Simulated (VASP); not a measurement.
# CdHg3Se4 (I-42m) in VASP: further runs

CdHg3Se4 is run at these levels: PBE; tasks: single point.

Everything below comes from runs of VASP 6.6.1. Logs are shortened: lines on timing, memory, paths and dates and some standing lists are left out, and cuts for length are marked.

## Step 1: The cell of the first run

It takes space group I-42m (No. 121, tetragonal). The conventional cell has a = 6.245 Å, b = 6.245 Å, c = 12.492 Å, α = 90.00°, β = 90.00°, γ = 90.00°. Within 3.5 Å of Cd (site symmetry -42m) lie 4 Se at 2.69 Å. Hg (site symmetry -4) has 4 Se at 2.71 Å within 3.6 Å. Within 3.6 Å of Hg (site symmetry -42m) lie 4 Se at 2.71 Å. Within 3.5 Å of Se (site symmetry m) lie 1 Cd at 2.69 Å and 3 Hg at 2.71 Å.

## Step 2: Single point, PBE

Input file INCAR:

```
SYSTEM = CdHg3Se4
  PREC = Accurate
  ENCUT = 500
  EDIFF = 1E-6
  ISMEAR = -1
  SIGMA = 0.15
  LREAL = .False.
  LASPH = .True.
  NELM = 120
  ALGO = Normal
  ISIF = 2
  LWAVE = .False.
  LCHARG = .False.
  GGA = PE
  NBANDS = 46
  GGA_COMPAT = .False.
```

Input file KPOINTS:

```
Automatic mesh
0
Gamma
  8 8 8
  0 0 0
```

Input file POSCAR:

```
CdHg3Se4
1.0
   -3.1223905400      3.1223905400      6.2462244608
    3.1223905400     -3.1223905400      6.2462244608
    3.1223905400      3.1223905400     -6.2462244608
Cd Hg Se
1 3 4
Direct
    0.0000000000      0.0000000000      0.0000000000
    0.7500000000      0.2500000000      0.5000000000
    0.5000000000      0.5000000000      0.0000000000
    0.2500000000      0.7500000000      0.5000000000
    0.3727194985      0.3727194985      0.4969389069
    0.1242194083      0.6272805015      0.0000000000
    0.8757805917      0.8757805917      0.5030610931
    0.6272805015      0.1242194083      0.0000000000
```

Potentials or basis: VASP PAW PBE potentials, release 64 (Cd, Hg, Se).

The run is started by

```sh
$ cat potpaw_PBE.64/Cd/POTCAR potpaw_PBE.64/Hg/POTCAR potpaw_PBE.64/Se/POTCAR > POTCAR
$ mpirun -np 1 vasp_std > vasp.out
```

OUTCAR:

```text
SYSTEM = CdHg3Se4
   PREC = Accurate
   ENCUT = 500
   EDIFF = 1E-6
   ISMEAR = -1
   LREAL = .False.
   LASPH = .True.
   NELM = 120
   ISIF = 2
   GGA = PE

 ion  position               nearest neighbor table
   1  0.000  0.000  0.000-   5 2.69   6 2.69   8 2.69   7 2.69
   2  0.750  0.250  0.500-   7 2.71   6 2.71   8 2.71   5 2.71
   3  0.500  0.500  0.000-   5 2.71   7 2.71   8 2.71   6 2.71
   4  0.250  0.750  0.500-   7 2.71   8 2.71   6 2.71   5 2.71
   5  0.373  0.373  0.497-   1 2.69   2 2.71   4 2.71   3 2.71
   6  0.124  0.627  0.000-   1 2.69   4 2.71   2 2.71   3 2.71
   7  0.876  0.876  0.503-   1 2.69   2 2.71   4 2.71   3 2.71
   8  0.627  0.124  0.000-   1 2.69   2 2.71   4 2.71   3 2.71

  LATTYP: Found a body centered tetragonal cell.
 ALAT       =     6.2447810800
 C/A-ratio  =     2.0004622679

  Lattice vectors:

 A1 = (  -3.1223905400,   3.1223905400,   6.2462244608)
 A2 = (   3.1223905400,  -3.1223905400,   6.2462244608)
 A3 = (   3.1223905400,   3.1223905400,  -6.2462244608)

Analysis of symmetry for initial positions (statically):
=====================================================================
 Subroutine PRICEL returns:
 Original cell was already a primitive cell.

 Routine SETGRP: Setting up the symmetry group for a
 body centered tetragonal supercell.

 Subroutine GETGRP returns: Found  8 space group operations
 (whereof  8 operations were pure point group operations)
 out of a pool of 16 trial point group operations.

The static configuration has the point symmetry D_2d.

Analysis of symmetry for dynamics (positions and initial velocities):
=====================================================================
 Subroutine PRICEL returns:
 Original cell was already a primitive cell.

 Routine SETGRP: Setting up the symmetry group for a
 body centered tetragonal supercell.

 Subroutine GETGRP returns: Found  8 space group operations
 (whereof  8 operations were pure point group operations)
 out of a pool of 16 trial point group operations.

The dynamic configuration has the point symmetry D_2d.

 Subroutine INISYM returns: Found  8 space group operations
 (whereof  8 operations are pure point group operations),
 and found     1 'primitive' translations

----------------------------------------------------------------------------------------

                                     Primitive cell

  volume of cell :     243.5858

  direct lattice vectors                    reciprocal lattice vectors
    -3.122390540  3.122390540  6.246224461     0.000000000  0.160133716  0.080048356
     3.122390540 -3.122390540  6.246224461     0.160133716  0.000000000  0.080048356
     3.122390540  3.122390540 -6.246224461     0.160133716  0.160133716  0.000000000

  length of vectors
     7.649442162  7.649442162  7.649442162     0.179026664  0.179026664  0.226463273

  position of ions in fractional coordinates (direct lattice)
     0.000000000  0.000000000  0.000000000
     0.750000000  0.250000000  0.500000000
     0.500000000  0.500000000  0.000000000
     0.250000000  0.750000000  0.500000000
     0.372719498  0.372719498  0.496938907
     0.124219408  0.627280502  0.000000000
     0.875780592  0.875780592  0.503061093
     0.627280502  0.124219408  0.000000000

  ion indices of the primitive-cell ions
   primitive index   ion index
                 1           1
                 2           2
                 3           3
                 4           4
                 5           5
                 6           6
                 7           7
                 8           8

----------------------------------------------------------------------------------------

 KPOINTS: Automatic mesh

Automatic generation of k-mesh.
 Grid dimensions read from file:
 generate k-points for:    8    8    8

 Generating k-lattice:

  Cartesian coordinates                     Fractional coordinates (reciprocal lattice)
     0.000000000  0.020016715  0.010006045     0.125000000  0.000000000  0.000000000
     0.020016715  0.000000000  0.010006045     0.000000000  0.125000000  0.000000000
     0.020016715  0.020016715  0.000000000     0.000000000  0.000000000  0.125000000

  Length of vectors
     0.022378333  0.022378333  0.028307909

  Shift w.r.t. Gamma in fractional coordinates (k-lattice)
     0.000000000  0.000000000  0.000000000

 Subroutine IBZKPT returns following result:
 ===========================================

 Found     59 irreducible k-points:

 Following reciprocal coordinates:
            Coordinates               Weight
  0.000000  0.000000  0.000000      1.000000
  0.125000  0.000000  0.000000      8.000000
  0.250000  0.000000  0.000000      8.000000
  0.375000  0.000000  0.000000      8.000000
  0.500000  0.000000  0.000000      4.000000
  0.125000  0.125000  0.000000      8.000000
[... 16 lines left out ...]
  0.250000  0.125000  0.125000     16.000000
  0.375000  0.125000  0.125000      8.000000
 [... further k-points ...]
   k-points           NKPTS =     59   k-points in BZ     NKDIM =     59   number of bands    NBANDS=     46
   number of dos      NEDOS =    301   number of ions     NIONS =      8
   total plane-waves  NPLWV = 175616
   dimension x,y,z NGX =    56 NGY =   56 NGZ =   56
   dimension x,y,z NGXF=   112 NGYF=  112 NGZF=  112
   ions per type =               1   3   4
   NGX,Y,Z   is equivalent  to a cutoff of  12.17, 12.17, 12.17 a.u.
   NGXF,Y,Z  is equivalent  to a cutoff of  24.34, 24.34, 24.34 a.u.
 SYSTEM =  CdHg3Se4
   PREC   = accura    normal or accurate (medium, high low for compatibility)
   ISTART =      0    job   : 0-new  1-cont  2-samecut
   ICHARG =      2    charge: 1-file 2-atom 10-const
   ISPIN  =      1    spin polarized calculation?
   LNONCOLLINEAR =      F non collinear calculations
   LSORBIT =      F    spin-orbit coupling
   LASPH  =      T    aspherical Exc in radial PAW
   ENCUT  =  500.0 eV  36.75 Ry    6.06 a.u.  13.95 13.95 13.95*2*pi/ulx,y,z
   NELM   =    120;   NELMIN=  2; NELMDL= -5     # of ELM steps
   EDIFF  = 0.1E-05   stopping-criterion for ELM
   LREAL  =      F    real-space projection
   EDIFFG = 0.1E-04   stopping-criterion for IOM
   NSW    =      0    number of steps for IOM
   IBRION =     -1    ionic relax: 0-MD 1-quasi-New 2-CG
   NFREE  =      0    steps in history (QN), initial steepest desc. (CG)
   ISIF   =      2    stress and relaxation
   ISYM   =      2    0-nonsym 1-usesym 2-fastsym
   POTIM  = 0.5000    time-step for ionic-motion
   TEBEG  =    0.0;   TEEND  =   0.0 temperature during run
   PSTRESS=    0.0 pullay stress
   NELECT =      72.0000    total number of electrons
   NUPDOWN=      -1.0000    fix difference up-down
   EMIN   =  10.00;   EMAX   =-10.00  energy-range for DOS
   EFERMI =   0.00;   METHOD = LEGACY
   ISMEAR =    -1;   SIGMA  =   0.15  broadening in eV -4-tet -1-fermi 0-gaus
   EFERMI_NEDOS =   21; number of points for ismear=-14 and -15
   IALGO  =     38    algorithm
   IMIX   =      4    mixing-type and parameters
     AMIX     =   0.40;   BMIX     =  1.00
     AMIX_MAG =   1.60;   BMIX_MAG =  1.00
  volume/ion in A,a.u.               =      30.45       205.47
  Fermi-wavevector in a.u.,A,eV,Ry     =   1.090523  2.060790 16.180610  1.189241
  Thomas-Fermi vector in A             =   2.226750
   LORBIT       =      0    0 simple, 1 ext, 2 COOP (PROOUT), +10 PAW based schemes
   GGA     = PE    functional components
   LHFCALC =     F    Hartree Fock is set to
   AEXX    =    0.0000 exact exchange contribution
   IVDW    =     0    specifies the selected vdW correction
   LEPSILON=     F    determine dielectric tensor
   LRPA    =     F    only Hartree local field effects (RPA)
 non-spin polarized calculation
  energy-cutoff  :      500.00
  volume of cell :      243.59
 maximum number of plane-waves:      6232
   NGX = 27   NGY = 27   NGZ = 27

 number of electron      72.0000005 magnetization

 Free energy of the ion-electron system (eV)
  ---------------------------------------------------
  ext. energy  EPLUGINS =         0.00000000
  ---------------------------------------------------
  free energy    TOTEN  =       -17.74959576 eV

  energy without entropy =      -17.72378684  energy(sigma->0) =      -17.73669130

 E-fermi :   1.1961     XC(G=0):  -8.6428

 val. band max:        0.8437077876   @ k =   0.0000   0.0000   0.0000
 cond. band min:       1.2850528111   @ k =  -0.1250  -0.1250   0.1250
 fundamental gap:      0.4413450235
 Fermi energy:         1.1961069019

 k-point     1 :       0.0000    0.0000    0.0000
  band No.  band energies     occupation
      1     -11.8996      2.00000
      2     -11.4054      2.00000
      3     -11.4054      2.00000
      4     -11.4050      2.00000
      5      -6.9847      2.00000
      6      -6.9847      2.00000
[... 38 lines left out ...]
     45       6.5109      0.00000
     46       6.5144      0.00000

 k-point     2 :       0.1250    0.0000    0.0000
  band No.  band energies     occupation
      1     -11.8772      2.00000
      2     -11.4168      2.00000
      3     -11.4130      2.00000
      4     -11.4096      2.00000
      5      -6.9881      2.00000
      6      -6.9847      2.00000
[... 38 lines left out ...]
     45       6.6109      0.00000
     46       6.6576      0.00000

 k-point     3 :       0.2500    0.0000    0.0000
  band No.  band energies     occupation
      1     -11.8142      2.00000
      2     -11.4562      2.00000
      3     -11.4280      2.00000
      4     -11.4211      2.00000
      5      -6.9961      2.00000
      6      -6.9856      2.00000
[... 38 lines left out ...]
     45       6.8882      0.00000
     46       6.9637      0.00000

 k-point     4 :       0.3750    0.0000    0.0000
  band No.  band energies     occupation
      1     -11.7230      2.00000
      2     -11.5259      2.00000
      3     -11.4405      2.00000
      4     -11.4332      2.00000
      5      -7.0039      2.00000
      6      -6.9862      2.00000
[... 920 lines left out ...]
     45       6.8972      0.00000
     46       7.0735      0.00000

 k-point    23 :       0.2500    0.1250    0.1250
  band No.  band energies     occupation
      1     -11.6786      2.00000
      2     -11.5191      2.00000
      3     -11.4729      2.00000
      4     -11.4492      2.00000
      5      -6.9991      2.00000
      6      -6.9841      2.00000
[... 38 lines left out ...]
     45       7.1044      0.00000
     46       7.2948      0.00000

 k-point    24 :       0.3750    0.1250    0.1250
  band No.  band energies     occupation
      1     -11.6036      2.00000
      2     -11.5837      2.00000
      3     -11.4713      2.00000
      4     -11.4614      2.00000
      5      -6.9983      2.00000
      6      -6.9852      2.00000
[... 38 lines left out ...]
     45       7.1419      0.00000
     46       7.2029      0.00000

 [... further k-points ...]
[... 5 lines left out ...]
  --------------------------------------------------------------------------------------
  -------------------------------------------------------------------------------------
  Total        0.3159856      0.3159856      0.3153365      0.0000000      0.0000000      0.0000000
  in kB        2.0783843      2.0783843      2.0741151      0.0000000      0.0000000      0.0000000
  external PRESSURE =       2.0769612 kB  Pullay stress =       0.0000000 kB

 VOLUME and BASIS-vectors are now :
 -----------------------------------------------------------------------------
  energy-cutoff  :      500.00
  volume of cell :      243.59
      direct lattice vectors                 reciprocal lattice vectors
    -3.122390540  3.122390540  6.246224461     0.000000000  0.160133716  0.080048356
     3.122390540 -3.122390540  6.246224461     0.160133716  0.000000000  0.080048356
     3.122390540  3.122390540 -6.246224461     0.160133716  0.160133716  0.000000000

 POSITION                                       TOTAL-FORCE (eV/Angst)
 -----------------------------------------------------------------------------------
      0.00000      0.00000      0.00000        -0.000000     -0.000000      0.000000
     -0.00000      3.12239      3.12311        -0.000000      0.000000      0.000000
      0.00000      0.00000      6.24622         0.000000      0.000000      0.000000
      3.12239     -0.00000      3.12311         0.000000      0.000000      0.000000
      1.55164      1.55164      1.55219         0.000269      0.000269      0.000242
      1.57075     -1.57075      4.69404        -0.000269      0.000269     -0.000242
      1.57075      1.57075      7.79841        -0.000269     -0.000269      0.000242
     -1.57075      1.57075      4.69404         0.000269     -0.000269     -0.000242
 -----------------------------------------------------------------------------------
    total drift:                               -0.000003     -0.000003     -0.000003

  FREE ENERGIE OF THE ION-ELECTRON SYSTEM (eV)
  ---------------------------------------------------
  free  energy   TOTEN  =       -17.7495957610 eV

  energy  without entropy=      -17.7237868394  energy(sigma->0) =      -17.73669130
```

Run time: 14 min. Hardware: 1 thread of AMD EPYC 9755, shared host; peak memory 0.75 GiB.

What came out:

```yaml
Free_energy: -17.7496 eV
Pressure: 0.2 GPa
Band_gap_on_the_k_mesh: zero (filled and empty bands touch)
```

Caveat: semilocal functionals underestimate gaps, and a narrow one can read as zero; spin-orbit coupling is left out, which moves the levels of the heavy elements.

## Step 3: Single point, PBE

Input file INCAR:

```
PREC     = Accurate       # precision mode
ENCUT    = 500            # plane-wave cutoff, eV
EDIFF    = 1E-6           # SCF threshold, eV
ISMEAR   = -1             # smearing method
SIGMA    = 0.15           # smearing width, eV
LREAL    = F              # projectors in reciprocal space
LASPH    = T              # aspherical terms in the spheres
NELM     = 120            # most SCF steps
ALGO     = Normal         # electronic algorithm
ISIF     = 2              # what is computed and relaxed
LWAVE    = F              # write WAVECAR
LCHARG   = F              # write CHGCAR
GGA      = PE             # functional
NBANDS   = 46             # bands
GGA_COMPAT= F
```

Input file KPOINTS:

```
regular mesh
0
Gamma
  8 8 8
```

Input file POSCAR:

```
CdHg3Se4
1.0
   -3.1223913753      3.1223913753      6.2462263034
    3.1223913753     -3.1223913753      6.2462263034
    3.1223913753      3.1223913753     -6.2462263034
Cd Hg Se
1 3 4
Direct
    0.0000000000      0.0000000000      0.0000000000
    0.7500000000      0.2500000000      0.5000000000
    0.5000000000      0.5000000000      0.0000000000
    0.2500000000      0.7500000000      0.5000000000
    0.3727193508      0.3727193508      0.4969386710
    0.1242193202      0.6272806492      0.0000000000
    0.8757806798      0.8757806798      0.5030613290
    0.6272806492      0.1242193202      0.0000000000
```

Potentials or basis: VASP PAW PBE potentials, release 64 (Cd, Hg, Se).

The run is started by

```sh
$ cat potpaw_PBE.64/Cd/POTCAR potpaw_PBE.64/Hg/POTCAR potpaw_PBE.64/Se/POTCAR > POTCAR
$ mpirun -np 1 vasp_std > vasp.out
```

It took 16 min on 1 thread of AMD EPYC 9755, shared host; peak memory 0.77 GiB.

The run converged. Its results:

- Free energy: -17.7496 eV
- Pressure: 0.2 GPa
- Band gap on the k mesh: zero (filled and empty bands touch)

Levels at points of the mesh, in eV from the Fermi level:
| k point | band 32 | band 33 | band 34 | band 35 | band 36 | band 37 | band 38 | band 39 | band 40 | band 41 |
| --- | --- | --- | --- | --- | --- | --- | --- | --- | --- | --- |
| (0.00, 0.00, 0.00) | -2.23 | -2.23 | -1.00 | -0.36 | -0.35 | -0.35 | 2.45 | 2.86 | 3.11 | 3.74 |
| (0.50, 0.00, 0.00) | -1.80 | -1.76 | -1.69 | -1.21 | -1.07 | 1.87 | 2.04 | 2.73 | 3.28 | 4.20 |
| (0.50, 0.50, 0.00) | -1.19 | -1.16 | -1.12 | -1.06 | -1.04 | 0.82 | 1.13 | 2.11 | 2.62 | 5.34 |
| (0.50, 0.50, 0.50) | -2.20 | -1.45 | -1.45 | -1.31 | -1.31 | 1.86 | 1.93 | 2.31 | 2.85 | 2.85 |

Caveat: semilocal functionals underestimate gaps, and a narrow one can read as zero; spin-orbit coupling is left out, which moves the levels of the heavy elements.

The gap in the log of VASP goes by the Fermi energy; the results here count the filled bands.